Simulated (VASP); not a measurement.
# MoS2 (R3m) in VASP: notebook, part 2 of 2

VASP 6.6.1. The steps go on from the part before.

## Step 3: Single point, PBE+D3(BJ) (19.97 Å³/atom)

INCAR reads:

```
SYSTEM = MoS2
PREC = Accurate
ENCUT = 520
EDIFF = 1E-6
ISMEAR = 0
SIGMA = 0.05
LREAL = .FALSE.
LASPH = .TRUE.
NELM = 60
ALGO = Normal
ISIF = 2
LWAVE = .FALSE.
LCHARG = .FALSE.
GGA = PE
IVDW = 12
NBANDS = 20
```

KPOINTS reads:

```
regular mesh
0
G
  12 12 12
  0 0 0
```

POSCAR reads:

```
MoS2
1.0
    1.6233728385      0.9372547453      6.5622141374
   -1.6233728385      0.9372547453      6.5622141374
    0.0000000000     -1.8745094906      6.5622141374
Mo S
1 2
Direct
    0.0000172156      0.0000172156      0.0000172156
    0.7535368444      0.7535368444      0.7535368444
    0.5797459400      0.5797459400      0.5797459400
```

Potentials or basis: VASP PAW PBE potentials, release 64 (Mo_sv, S).

Command:

```console
> cat potpaw_PBE.64/Mo_sv/POTCAR potpaw_PBE.64/S/POTCAR > POTCAR
> mpirun -np 1 vasp_std > vasp.out
```

OUTCAR:

```text
SYSTEM = MoS2
   PREC = Accurate
   ENCUT = 520
   EDIFF = 1E-6
   ISMEAR = 0
   LREAL = .FALSE.
   LASPH = .TRUE.
   NELM = 60
   ISIF = 2
   GGA = PE
   IVDW = 12
 IVDW          = 12

 ion  position               nearest neighbor table
   1  0.000  0.000  0.000-   2 2.54   2 2.54   2 2.54   3 2.54   3 2.54   3 2.54
   2  0.754  0.754  0.754-   1 2.54   1 2.54   1 2.54
   3  0.580  0.580  0.580-   1 2.54   1 2.54   1 2.54

  LATTYP: Found a trigonal (rhomboedric) cell.
 ALAT       =     6.8246934155
 COS(alpha) =     0.8868380941

  Lattice vectors:

 A1 = (   1.6233728385,   0.9372547453,   6.5622141374)
 A2 = (  -1.6233728385,   0.9372547453,   6.5622141374)
 A3 = (   0.0000000000,  -1.8745094906,   6.5622141374)

Analysis of symmetry for initial positions (statically):
=====================================================================
 Subroutine PRICEL returns:
 Original cell was already a primitive cell.

 Routine SETGRP: Setting up the symmetry group for a
 trigonal (rhombohedral) supercell.

 Subroutine GETGRP returns: Found  6 space group operations
[... 165 lines left out ...]

  energy without entropy =      -21.35659038  energy(sigma->0) =      -21.35659038

 E-fermi :   5.9281     XC(G=0): -10.3197

 val. band max:        5.7019952608   @ k =   0.5000   0.5000   0.5000
 cond. band min:       6.7323245201   @ k =  -0.1667   0.1667   0.0000
 fundamental gap:      1.0303292593
 Fermi energy:         5.9280571993

 k-point     1 :       0.0000    0.0000    0.0000
  band No.  band energies     occupation
      1     -55.4949      2.00000
      2     -29.5625      2.00000
      3     -29.3897      2.00000
      4     -29.3897      2.00000
      5      -8.0419      2.00000
      6      -6.9071      2.00000
[... 541 lines left out ...]
     19      13.9099      0.00000
     20      14.4920      0.00000

 [... further k-points ...]

------------------------ aborting loop because EDIFF is reached ----------------------------------------

 Edisp (eV)   -1.13401

 E8    (eV) :    -0.4580

  FORCE on cell =-STRESS in cart. coord.  units (eV):
  Direction    XX          YY          ZZ          XY          YZ          ZX
  --------------------------------------------------------------------------------------
  -------------------------------------------------------------------------------------
  Total      -5.02937    -5.02937    -9.21349     0.00000     0.00000     0.00000
  in kB    -134.50745  -134.50745  -246.40923     0.00000     0.00000     0.00000
  external pressure =     -171.81 kB  Pullay stress =        0.00 kB

 VOLUME and BASIS-vectors are now :
 -----------------------------------------------------------------------------
  energy-cutoff  :      520.00
  volume of cell :       59.91
      direct lattice vectors                 reciprocal lattice vectors
     1.623372838  0.937254745  6.562214137     0.308000718  0.177824298  0.050795863
    -1.623372838  0.937254745  6.562214137    -0.308000718  0.177824298  0.050795863
     0.000000000 -1.874509491  6.562214137     0.000000000 -0.355648595  0.050795863

 POSITION                                       TOTAL-FORCE (eV/Angst)
 -----------------------------------------------------------------------------------
      0.00000      0.00000      0.00034         0.000000      0.000000     -0.003293
      0.00000      0.00000     14.83461         0.000000     -0.000000     -2.503818
      0.00000      0.00000     11.41325         0.000000      0.000000      2.507110
 -----------------------------------------------------------------------------------
    total drift:                                0.000000      0.000000      0.000126

  FREE ENERGIE OF THE ION-ELECTRON SYSTEM (eV)
  ---------------------------------------------------
  free  energy   TOTEN  =       -22.4906008039 eV

  energy  without entropy=      -22.4906008039  energy(sigma->0) =      -22.49060080
```

It took 5.5 min on 1 thread of Intel Xeon 6975P-C (Granite Rapids), shared host; peak memory 0.5 GiB.

What came out:

```
Free energy                : -22.4906 eV
Pressure                   : -17.2 GPa
Largest force              : 2.507 eV/Å
Band gap on the k mesh     : 1.03 eV (least direct gap 1.66 eV)
Dispersion energy per atom : -0.378 eV
```

Forces on the atoms (eV/Å):
```
Mo   0.000  0.000 -0.003
S    0.000  0.000 -2.504
S    0.000  0.000  2.507
```

Levels at points of the mesh, in eV from the valence-band top:
| k point | band 9 | band 10 | band 11 | band 12 | band 13 | band 14 | band 15 | band 16 | band 17 | band 18 |
| --- | --- | --- | --- | --- | --- | --- | --- | --- | --- | --- |
| (0.00, 0.00, 0.00) | -2.04 | -1.17 | -1.17 | -1.06 | -0.84 | 2.26 | 2.26 | 2.32 | 2.32 | 5.46 |
| (0.50, 0.00, 0.00) | -3.90 | -2.71 | -2.00 | -0.87 | -0.77 | 1.95 | 2.17 | 3.19 | 3.38 | 5.48 |
| (0.50, 0.50, 0.00) | -3.64 | -2.64 | -2.43 | -0.95 | -0.73 | 1.93 | 2.29 | 3.00 | 3.49 | 6.09 |
| (0.50, 0.50, 0.50) | -2.06 | -2.06 | -1.15 | -1.15 | 0.00 | 2.21 | 2.21 | 2.35 | 2.35 | 6.00 |

Caveat: the stress differs along the axes, from -25 to -13 GPa; forces of over 1 eV/Å act on the atoms, so gaps and moduli don't describe the material at rest.

## Step 4: Single point, PBE+D3(BJ) (19.97 Å³/atom)

INCAR reads:

```
SYSTEM = MoS2
  PREC = Accurate
  ENCUT = 520
  EDIFF = 1E-6
  ISMEAR = 0
  SIGMA = 0.05
  LREAL = .FALSE.
  LASPH = .TRUE.
  NELM = 100
  ALGO = Normal
  ISIF = 2
  LWAVE = .FALSE.
  LCHARG = .FALSE.
  GGA = PE
  IVDW = 12
  NBANDS = 20
```

KPOINTS is that of step 3.

POSCAR reads:

```
MoS2
1.0
    1.6903725747      0.9759370610      6.0523226579
   -1.6903725747      0.9759370610      6.0523226579
    0.0000000000     -1.9518741221      6.0523226579
Mo S
1 2
Direct
    0.0000172156      0.0000172156      0.0000172156
    0.7535368444      0.7535368444      0.7535368444
    0.5797459400      0.5797459400      0.5797459400
```

Command:

```console
> cat potpaw_PBE.64/Mo_sv/POTCAR potpaw_PBE.64/S/POTCAR > POTCAR
> mpirun -np 1 vasp_std > vasp.out
```

Wall time 3.5 min (1 thread of Intel Xeon 6975P-C (Granite Rapids), shared host); peak memory 0.44 GiB.

The run converged. Its results:

```
Free energy                : -22.5546 eV
Pressure                   : -16.2 GPa
Largest force              : 1.283 eV/Å
Band gap on the k mesh     : 0.36 eV (least direct gap 1.22 eV)
Dispersion energy per atom : -0.378 eV
```

Forces on the atoms (eV/Å):
```
Mo   0.000  0.000  0.000
S    0.000  0.000 -1.283
S    0.000  0.000  1.283
```

Stress tensor (GPa, compression positive):
```
-18.48   0.00   0.00
  0.00 -18.48   0.00
  0.00   0.00 -11.67
```

Levels at points of the mesh, in eV from the valence-band top:
| k point | band 11 | band 12 | band 13 | band 14 | band 15 | band 16 |
| --- | --- | --- | --- | --- | --- | --- |
| (0.00, 0.00, 0.00) | -2.40 | -0.83 | -0.77 | 1.41 | 1.41 | 1.78 |
| (0.50, 0.00, 0.00) | -2.07 | -1.91 | -1.32 | 0.92 | 1.26 | 2.62 |
| (0.50, 0.50, 0.00) | -2.64 | -2.17 | -1.25 | 0.86 | 1.33 | 2.37 |
| (0.50, 0.50, 0.50) | -2.34 | -2.34 | 0.00 | 1.53 | 1.53 | 1.61 |

Caveat: the stress differs along the axes, from -18 to -12 GPa; forces of over 1 eV/Å act on the atoms, so gaps and moduli don't describe the material at rest.

## Step 5: Overview

| cell | gap on the mesh (eV) | pressure (GPa) | largest force (eV/Å) |
| --- | --- | --- | --- |
| a = 7.339 Å, angles 24.5°, 3 atoms | 0.69 | -17.2 | 3.52 |
| a = 6.825 Å, angles 27.5°, 3 atoms | 1.03 | -17.2 | 2.51 |
| a = 6.359 Å, angles 30.8°, 3 atoms | 0.36 | -16.2 | 1.28 |

Alike in all rows: task single point; level PBE+D3(BJ); potentials or basis VASP PAW PBE potentials, release 64 (Mo_sv, S); no spin polarisation; k mesh 12 × 12 × 12; cutoff (eV) 520; smearing gaussian 0.05 eV.

Caveats: forces of over 1 eV/Å act on the atoms, so gaps and moduli don't describe the material at rest; the stress differs along the axes, from -37 to -7 GPa (at least some runs); the stress differs along the axes, from -25 to -13 GPa (at least some runs); the stress differs along the axes, from -18 to -12 GPa (at least some runs).

Total energies depend on the potentials used, so only differences within one code and one set of settings carry meaning.
